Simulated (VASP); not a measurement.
# Ta2H (P-4m2) in VASP: further runs

The runs below take Ta2H through single point, with LDA, PBEsol, r2SCAN.

All numbers are computed with VASP 6.6.1; they aren't measurements. Logs are shortened: lines on timing, memory, paths and dates and some standing lists are left out, and cuts for length are marked.

## (1) The cell of the first run

It takes space group P-4m2 (No. 115, tetragonal). Conventional cell: a = 3.372 Å, b = 3.372 Å, c = 3.410 Å, α = 90.00°, β = 90.00°, γ = 90.00°. Within 2.5 Å of Ta (site symmetry 2mm) lie 2 H at 1.90 Å. Within 2.5 Å of H (site symmetry -4m2) lie 4 Ta at 1.90 Å.

## (2) Single point, LDA

INCAR reads:

```
SYSTEM = Ta2H
PREC = Accurate ; ENCUT = 520
EDIFF = 1E-6 ; ISMEAR = 1
SIGMA = 0.05 ; LREAL = .FALSE.
LASPH = .TRUE. ; NELM = 60
ALGO = Normal ; ISIF = 2
LWAVE = .FALSE. ; LCHARG = .FALSE.
GGA = CA ; NBANDS = 18
```

KPOINTS reads:

```
regular mesh
0
G
  10 10 10
  0 0 0
```

POSCAR reads:

```
Ta2H
1.0
    3.3724355200      0.0000000000      0.0000000000
    0.0000000000      3.3724355200      0.0000000000
    0.0000000000      0.0000000000      3.4101116400
Ta H
2 1
Direct
    0.5000000000      0.0000000000      0.7413226200
    0.0000000000      0.5000000000      0.2586773800
    0.0000000000      0.0000000000      0.0000000000
```

Potentials or basis: VASP PAW LDA potentials, release 64 (Ta_pv, H).

Started as:

```sh
cat potpaw_LDA.64/Ta_pv/POTCAR potpaw_LDA.64/H/POTCAR > POTCAR
mpirun -np 1 vasp_std > vasp.out
```

OUTCAR:

```text
SYSTEM = Ta2H
   PREC = Accurate
   ENCUT = 520
   EDIFF = 1E-6
   ISMEAR = 1
   LREAL = .FALSE.
   LASPH = .TRUE.
   NELM = 60
   ISIF = 2
   GGA = CA

 ion  position               nearest neighbor table
   1  0.500  0.000  0.741-   3 1.90   3 1.90   2 2.90   2 2.90   2 2.90   2 2.90   2 2.97   2 2.97
                             2 2.97   2 2.97
   2  0.000  0.500  0.259-   3 1.90   3 1.90   1 2.90   1 2.90   1 2.90   1 2.90   1 2.97   1 2.97
                             1 2.97   1 2.97
   3  0.000  0.000  0.000-   1 1.90   2 1.90   2 1.90   1 1.90

  LATTYP: Found a simple tetragonal cell.
 ALAT       =     3.3724355200
 C/A-ratio  =     1.0111717836

  Lattice vectors:

 A1 = (   3.3724355200,   0.0000000000,   0.0000000000)
 A2 = (   0.0000000000,   3.3724355200,   0.0000000000)
 A3 = (   0.0000000000,   0.0000000000,   3.4101116400)

Analysis of symmetry for initial positions (statically):
=====================================================================
 Subroutine PRICEL returns:
 Original cell was already a primitive cell.

 Routine SETGRP: Setting up the symmetry group for a
 simple tetragonal supercell.

 Subroutine GETGRP returns: Found  8 space group operations
 (whereof  8 operations were pure point group operations)
 out of a pool of 16 trial point group operations.

The static configuration has the point symmetry D_2d.

Analysis of symmetry for dynamics (positions and initial velocities):
=====================================================================
 Subroutine PRICEL returns:
 Original cell was already a primitive cell.

 Routine SETGRP: Setting up the symmetry group for a
 simple tetragonal supercell.

 Subroutine GETGRP returns: Found  8 space group operations
 (whereof  8 operations were pure point group operations)
 out of a pool of 16 trial point group operations.

The dynamic configuration has the point symmetry D_2d.

 Subroutine INISYM returns: Found  8 space group operations
 (whereof  8 operations are pure point group operations),
 and found     1 'primitive' translations

----------------------------------------------------------------------------------------

                                     Primitive cell

  volume of cell :      38.7843

  direct lattice vectors                    reciprocal lattice vectors
     3.372435520  0.000000000  0.000000000     0.296521607  0.000000000  0.000000000
     0.000000000  3.372435520  0.000000000     0.000000000  0.296521607  0.000000000
     0.000000000  0.000000000  3.410111640     0.000000000  0.000000000  0.293245531

[... 86 lines left out ...]
   LREAL  =      F    real-space projection
   EDIFFG = 0.1E-04   stopping-criterion for IOM
   NSW    =      0    number of steps for IOM
   IBRION =     -1    ionic relax: 0-MD 1-quasi-New 2-CG
   NFREE  =      0    steps in history (QN), initial steepest desc. (CG)
   ISIF   =      2    stress and relaxation
   ISYM   =      2    0-nonsym 1-usesym 2-fastsym
   POTIM  = 0.5000    time-step for ionic-motion
   TEBEG  =    0.0;   TEEND  =   0.0 temperature during run
   PSTRESS=    0.0 pullay stress
   NELECT =      23.0000    total number of electrons
   NUPDOWN=      -1.0000    fix difference up-down
   EMIN   =  10.00;   EMAX   =-10.00  energy-range for DOS
   EFERMI =   0.00;   METHOD = LEGACY
   ISMEAR =     1;   SIGMA  =   0.05  broadening in eV -4-tet -1-fermi 0-gaus
   EFERMI_NEDOS =   21; number of points for ismear=-14 and -15
   IALGO  =     38    algorithm
   IMIX   =      4    mixing-type and parameters
     AMIX     =   0.40;   BMIX     =  1.00
     AMIX_MAG =   1.60;   BMIX_MAG =  1.00
  volume/ion in A,a.u.               =      12.93        87.24
  Fermi-wavevector in a.u.,A,eV,Ry     =   1.375410  2.599148 25.738853  1.891752
  Thomas-Fermi vector in A             =   2.500748
   LORBIT       =      0    0 simple, 1 ext, 2 COOP (PROOUT), +10 PAW based schemes
   GGA     = CA    functional components
   LHFCALC =     F    Hartree Fock is set to
   AEXX    =    0.0000 exact exchange contribution
   IVDW    =     0    specifies the selected vdW correction
   LEPSILON=     F    determine dielectric tensor
   LRPA    =     F    only Hartree local field effects (RPA)
 non-spin polarized calculation
 Methfessel and Paxton  Order N= 1 SIGMA  =   0.05
  energy-cutoff  :      520.00
  volume of cell :       38.78
 maximum number of plane-waves:      1064
 NGX is ok and might be reduce to    28

 number of electron      22.9999998 magnetization

 Free energy of the ion-electron system (eV)
  ---------------------------------------------------
  ext. energy  EPLUGINS =         0.00000000
  ---------------------------------------------------
  free energy    TOTEN  =       -29.58137729 eV

  energy without entropy =      -29.58132079  energy(sigma->0) =      -29.58135846

 E-fermi :   5.2595     XC(G=0): -12.6685

 val. band max:        5.2543771608   @ k =   0.2000   0.0000   0.1000
 cond. band min:       5.2599005509   @ k =   0.4000   0.2000   0.5000
 fundamental gap:      0.0055233900
 Fermi energy:         5.2595224463

 k-point     1 :       0.0000    0.0000    0.0000
  band No.  band energies     occupation
      1     -28.6425      2.00000
      2     -28.6412      2.00000
      3     -28.6412      2.00000
      4     -27.9469      2.00000
      5     -27.9469      2.00000
      6     -27.9389      2.00000
[... 481 lines left out ...]
      5     -28.0176      2.00000
      6     -27.9634      2.00000
[... 10 lines left out ...]
     17      11.0745      0.00000
     18      11.3023      0.00000

 [... further k-points ...]

------------------------ aborting loop because EDIFF is reached ----------------------------------------

  FORCE on cell =-STRESS in cart. coord.  units (eV):
  Direction    XX          YY          ZZ          XY          YZ          ZX
  --------------------------------------------------------------------------------------
  -------------------------------------------------------------------------------------
  Total       -2.0113841     -2.0113841     -2.0129926      0.0000000      0.0000000     -0.0000000
  in kB      -83.0901796    -83.0901796    -83.1566236      0.0000000      0.0000000     -0.0000000
  external PRESSURE =     -83.1123276 kB  Pullay stress =       0.0000000 kB

 VOLUME and BASIS-vectors are now :
 -----------------------------------------------------------------------------
  energy-cutoff  :      520.00
  volume of cell :       38.78
      direct lattice vectors                 reciprocal lattice vectors
     3.372435520  0.000000000  0.000000000     0.296521607  0.000000000  0.000000000
     0.000000000  3.372435520  0.000000000     0.000000000  0.296521607  0.000000000
     0.000000000  0.000000000  3.410111640     0.000000000  0.000000000  0.293245531

 POSITION                                       TOTAL-FORCE (eV/Angst)
 -----------------------------------------------------------------------------------
      1.68622      0.00000      2.52799         0.000000      0.000000     -0.056201
      0.00000      1.68622      0.88212         0.000000      0.000000      0.056201
      0.00000      0.00000      0.00000        -0.000000     -0.000000      0.000000
 -----------------------------------------------------------------------------------
    total drift:                                0.000000      0.000000     -0.000000

  FREE ENERGIE OF THE ION-ELECTRON SYSTEM (eV)
  ---------------------------------------------------
  free  energy   TOTEN  =       -29.5813772881 eV

  energy  without entropy=      -29.5813207917  energy(sigma->0) =      -29.58135846
```

OSZICAR:

```text
N       E                     dE             d eps       ncg     rms          rms(c)
DAV:   1     0.167539101946E+03    0.16754E+03   -0.12512E+04  4536   0.126E+03
DAV:   2    -0.268044329985E+02   -0.19434E+03   -0.19123E+03  5464   0.365E+02
DAV:   3    -0.311093365880E+02   -0.43049E+01   -0.42487E+01  5644   0.506E+01
DAV:   4    -0.311426229773E+02   -0.33286E-01   -0.33256E-01  5222   0.442E+00
DAV:   5    -0.311428543114E+02   -0.23133E-03   -0.23130E-03  5220   0.366E-01    0.213E+01
DAV:   6    -0.298860478759E+02    0.12568E+01   -0.16452E+00  5108   0.999E+00    0.977E+00
DAV:   7    -0.295881250202E+02    0.29792E+00   -0.10592E+00  5372   0.741E+00    0.650E-01
DAV:   8    -0.295817200534E+02    0.64050E-02   -0.32472E-02  4962   0.138E+00    0.295E-01
DAV:   9    -0.295813861121E+02    0.33394E-03   -0.13334E-03  5144   0.270E-01    0.813E-02
DAV:  10    -0.295813775745E+02    0.85376E-05   -0.13460E-04  5246   0.103E-01    0.225E-02
DAV:  11    -0.295813772881E+02    0.28635E-06   -0.57181E-06  5326   0.206E-02
   1 F= -.29581377E+02 E0= -.29581358E+02  d E =-.564964E-04
```

Wall time 47 s (1 thread of Intel Xeon Platinum 8259CL at 2.50GHz (Skylake/Cascade Lake), shared host); peak memory 0.2 GiB.

Results:

- Free energy: -29.5814 eV
- Pressure: -8.3 GPa
- Largest force: 0.056 eV/Å
- Band gap on the k mesh: zero (an odd number of electrons rules out a gap without spin polarisation)

Forces in eV/Å, atoms in the order of the input:
```
Ta   0.000  0.000 -0.056
Ta   0.000  0.000  0.056
H    0.000  0.000  0.000
```

Caveat: the cell stands under tension; spin-orbit coupling is left out, which moves the levels of the heavy elements.

## (3) Single point, PBEsol

INCAR reads:

```
PREC     = Accurate       # precision mode
ENCUT    = 520            # plane-wave cutoff, eV
EDIFF    = 1E-6           # SCF threshold, eV
ISMEAR   = 1              # smearing method
SIGMA    = 0.05           # smearing width, eV
LREAL    = False          # projectors in reciprocal space
LASPH    = True           # aspherical terms in the spheres
NELM     = 80             # most SCF steps
ALGO     = Normal         # electronic algorithm
ISIF     = 2              # what is computed and relaxed
LWAVE    = False          # write WAVECAR
LCHARG   = True           # write CHGCAR
GGA      = PS             # functional
LELF     = True           # ELF
LVHAR    = True         
NBANDS   = 18             # bands
```

KPOINTS reads:

```
Automatic mesh
0
Gamma
  10 10 10
```

POSCAR is that of step 2.

Potentials or basis: VASP PAW PBE potentials, release 64 (Ta_pv, H).

Started as:

```sh
cat potpaw_PBE.64/Ta_pv/POTCAR potpaw_PBE.64/H/POTCAR > POTCAR
mpirun -np 1 vasp_std > vasp.out
```

It took 51 s on 1 thread of Intel Xeon Platinum 8259CL at 2.50GHz (Skylake/Cascade Lake), shared host; peak memory 0.21 GiB.

Results (log left out):

```
Free energy            : -28.8415 eV
Pressure               : -4.4 GPa
Largest force          : 0.049 eV/Å
Band gap on the k mesh : zero (an odd number of electrons rules out a gap without spin polarisation)
```

Forces in eV/Å, atoms in the order of the input:
```
Ta   0.000  0.000 -0.049
Ta   0.000  0.000  0.049
H    0.000  0.000  0.000
```

Stress tensor (GPa, compression positive):
```
-4.49  0.00  0.00
 0.00 -4.49  0.00
 0.00  0.00 -4.08
```

Levels at points of the mesh, in eV from the Fermi level:
```csv
k point,band 9,band 10,band 11,band 12,band 13,band 14,band 15,band 16
"(0.00, 0.00, 0.00)",-3.72,0.33,0.33,0.60,3.15,3.39,4.72,6.03
"(0.50, 0.00, 0.00)",-1.48,-0.89,-0.28,0.84,1.05,1.11,2.42,2.93
"(0.50, 0.50, 0.00)",-4.39,-1.47,-0.58,1.37,3.40,3.40,4.26,4.26
"(0.00, 0.00, 0.50)",-1.87,-1.33,0.57,0.57,1.22,1.22,2.65,3.06
"(0.50, 0.00, 0.50)",-1.82,-1.42,-0.71,1.06,3.13,3.19,4.21,4.35
"(0.50, 0.50, 0.50)",-1.52,-1.39,-1.29,-1.05,4.22,4.22,4.52,4.52
```

Caveat: the cell stands under tension; the PAW data sets were made with another functional, which shifts forces and pressure a little; spin-orbit coupling is left out, which moves the levels of the heavy elements.

## (4) Single point, r2SCAN

POSCAR is that of step 3.

INCAR.step1 reads:

```
SYSTEM = Ta2H
PREC     = Accurate       ! precision mode
ENCUT    = 520            ! plane-wave cutoff, eV
ISMEAR   = 1              ! smearing method
SIGMA    = 0.05           ! smearing width, eV
LREAL    = .False.        ! projectors in reciprocal space
LASPH    = .True.         ! aspherical terms in the spheres
NELM     = 100            ! most SCF steps
NBANDS   = 18             ! bands
GGA      = PE             ! functional
ALGO     = Normal         ! electronic algorithm
EDIFF    = 1E-4           ! SCF threshold, eV
LWAVE    = .True.         ! write WAVECAR
LCHARG   = .False.        ! write CHGCAR
```

INCAR.step2 reads:

```
SYSTEM = Ta2H
PREC     = Accurate       ! precision mode
ENCUT    = 520            ! plane-wave cutoff, eV
EDIFF    = 1E-6           ! SCF threshold, eV
ISMEAR   = 1              ! smearing method
SIGMA    = 0.05           ! smearing width, eV
LREAL    = .False.        ! projectors in reciprocal space
LASPH    = .True.         ! aspherical terms in the spheres
NELM     = 100            ! most SCF steps
ALGO     = Normal         ! electronic algorithm
ISIF     = 2              ! what is computed and relaxed
LWAVE    = .False.        ! write WAVECAR
LCHARG   = .False.        ! write CHGCAR
METAGGA  = R2SCAN         ! meta-GGA
LMIXTAU  = .True.       
NBANDS   = 18             ! bands
ISTART   = 1
```

KPOINTS reads:

```
regular mesh
0
Gamma
  10 10 10
  0 0 0
```

Started as:

```sh
cat potpaw_PBE.64/Ta_pv/POTCAR potpaw_PBE.64/H/POTCAR > POTCAR
cp INCAR.step1 INCAR
mpirun -np 1 vasp_std > vasp.out
cp INCAR.step2 INCAR
mpirun -np 1 vasp_std > vasp.out
```

Wall time 3.6 min (1 thread of Intel Xeon Platinum 8259CL at 2.50GHz (Skylake/Cascade Lake), shared host); peak memory 0.22 GiB.

The run converged. Its results:

```
Free energy            : -101.0401 eV
Pressure               : -0.3 GPa
Largest force          : 0.039 eV/Å
Band gap on the k mesh : zero (an odd number of electrons rules out a gap without spin polarisation)
```

Forces in eV/Å, atoms in the order of the input:
```
Ta   0.000  0.000  0.039
Ta   0.000  0.000 -0.039
H    0.000  0.000  0.000
```

Stress tensor (GPa, compression positive):
```
-0.96  0.00  0.00
 0.00 -0.96  0.00
 0.00  0.00  1.17
```

Levels at points of the mesh, in eV from the Fermi level:
| k point | band 9 | band 10 | band 11 | band 12 | band 13 | band 14 | band 15 | band 16 |
| --- | --- | --- | --- | --- | --- | --- | --- | --- |
| (0.00, 0.00, 0.00) | -3.84 | 0.39 | 0.39 | 0.67 | 3.50 | 3.68 | 4.81 | 6.25 |
| (0.50, 0.00, 0.00) | -1.48 | -0.84 | -0.31 | 0.88 | 1.08 | 1.14 | 2.55 | 3.08 |
| (0.50, 0.50, 0.00) | -4.58 | -1.53 | -0.74 | 1.19 | 3.73 | 3.73 | 4.62 | 4.62 |
| (0.00, 0.00, 0.50) | -1.95 | -1.29 | 0.60 | 0.60 | 1.24 | 1.24 | 2.78 | 3.23 |
| (0.50, 0.00, 0.50) | -1.88 | -1.48 | -0.95 | 0.88 | 3.43 | 3.51 | 4.58 | 4.70 |
| (0.50, 0.50, 0.50) | -1.68 | -1.57 | -1.45 | -1.21 | 4.61 | 4.61 | 4.89 | 4.89 |

Caveat: the PAW data sets were made with another functional, which shifts forces and pressure a little; spin-orbit coupling is left out, which moves the levels of the heavy elements.

## (5) Summary

| level | potentials or basis | gap on the mesh (eV) | pressure (GPa) | largest force (eV/Å) |
| --- | --- | --- | --- | --- |
| LDA | VASP PAW LDA potentials, release 64 (Ta_pv, H) | none | -8.3 | 0.06 |
| PBEsol | VASP PAW PBE potentials, release 64 (Ta_pv, H) | none | -4.4 | 0.05 |
| r2SCAN | VASP PAW PBE potentials, release 64 (Ta_pv, H) | none | -0.3 | 0.04 |

Alike in all rows: task single point; no spin polarisation; cell as given; k mesh 10 × 10 × 10; cutoff (eV) 520; smearing methfessel-paxton 0.05 eV.

Caveats: spin-orbit coupling is left out, which moves the levels of the heavy elements; the cell stands under tension (at least some runs); the PAW data sets were made with another functional, which shifts forces and pressure a little (at least some runs).

Absolute energies hang on the potentials; compare differences alone.
